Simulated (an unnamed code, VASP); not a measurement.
## Ge in VASP and in the unnamed code

The input INCAR:

```
SYSTEM = Ge
ALGO     = Normal         ! electronic algorithm
EDIFF    = 1E-6           ! SCF threshold, eV
ENCUT    = 520            ! plane-wave cutoff, eV
GGA      = PE             ! functional
ISIF     = 2              ! what is computed and relaxed
ISMEAR   = 0              ! smearing method
LASPH    = .TRUE.         ! aspherical terms in the spheres
LCHARG   = .FALSE.        ! write CHGCAR
LREAL    = .FALSE.        ! projectors in reciprocal space
LWAVE    = .FALSE.        ! write WAVECAR
NBANDS   = 36             ! bands
NELM     = 100            ! most SCF steps
PREC     = Accurate       ! precision mode
SIGMA    = 0.1            ! smearing width, eV
```

Contents of KPOINTS:

```
k-points
0
G
  6 6 4
  0 0 0
```

File POSCAR:

```
Ge
1.0
    1.8686966400     -6.1259343000      0.0000000000
    1.8686966400      6.1259343000      0.0000000000
    0.0000000000      0.0000000000      3.8874153900
Ge
4
Direct
    0.0940261200      0.9059738800      0.5000000000
    0.9059738800      0.0940261200      0.5000000000
    0.1949989000      0.8050011000      0.0000000000
    0.8050011000      0.1949989000      0.0000000000
```

Input for the unnamed code:

```yaml
crystal:
  lattice:
    - [1.86869664, -6.1259343, 0.0]
    - [1.86869664, 6.1259343, 0.0]
    - [0.0, 0.0, 3.88741539]
  atoms:
    - { symbol: Ge, position: [0.09402612, 0.90597388, 0.5] }
    - { symbol: Ge, position: [0.90597388, 0.09402612, 0.5] }
    - { symbol: Ge, position: [0.1949989, 0.8050011, 0.0] }
    - { symbol: Ge, position: [0.8050011, 0.1949989, 0.0] }
basis:
  ecutwfc: 420
kpoints:
  mp_grid: { grid: [6, 6, 4] }
hamiltonian:
  xc: pbe
scf:
  occupations: { method: gaussian, width: 0.1 }
  lower_state_search: "off"
output:
  forces: true
  stress: true
  eigenvalues: true
```

Alike in both runs: task single point; functional PBE; k mesh 6 × 6 × 4; occupations gaussian, width 0.1 eV; no spin polarisation.

|  | VASP | unnamed code |
| --- | --- | --- |
| version | VASP 6.6.1 | unnamed code |
| potentials or method | VASP PAW PBE potentials, release 64 (Ge_d) | scalar-relativistic, plane waves, PAW |
| plane-wave cutoff (eV) | 520 | 420 |
| valence electrons in the cell | 56 | 56 |

```tsv
	VASP	unnamed code	unnamed code less VASP
gap on the k mesh at the Fermi level (eV)	none	none	-
pressure (GPa)	13.8	13.9	+0.13
traceless stress, the component that is largest in VASP (GPa)	-6.08	-6.12	-0.046
rms of the force components (eV/Å)	0.470	0.468	-0.0021
```

Atom by atom the forces differ by 0.002 eV/Å (rms over components). A gap of «none» marks a metal or a gap that the smearing closes.

The k mesh is coarse, so the values compare programs but aren't converged.

Run times:

- unnamed code: 6.5 s of wall time on 1 thread of an Arm Neoverse V1, started by `dft run input.yaml --threads 1 --pin off --max-ram 2560MiB --backend cpu --events-out ev --progress --plain --runs-dir out`.

Each time is that of a single run on a host shared with other jobs, which can slow it. A run may also have computed things that aren't shown. The unnamed code was a development build. These times show the scale of the cost.
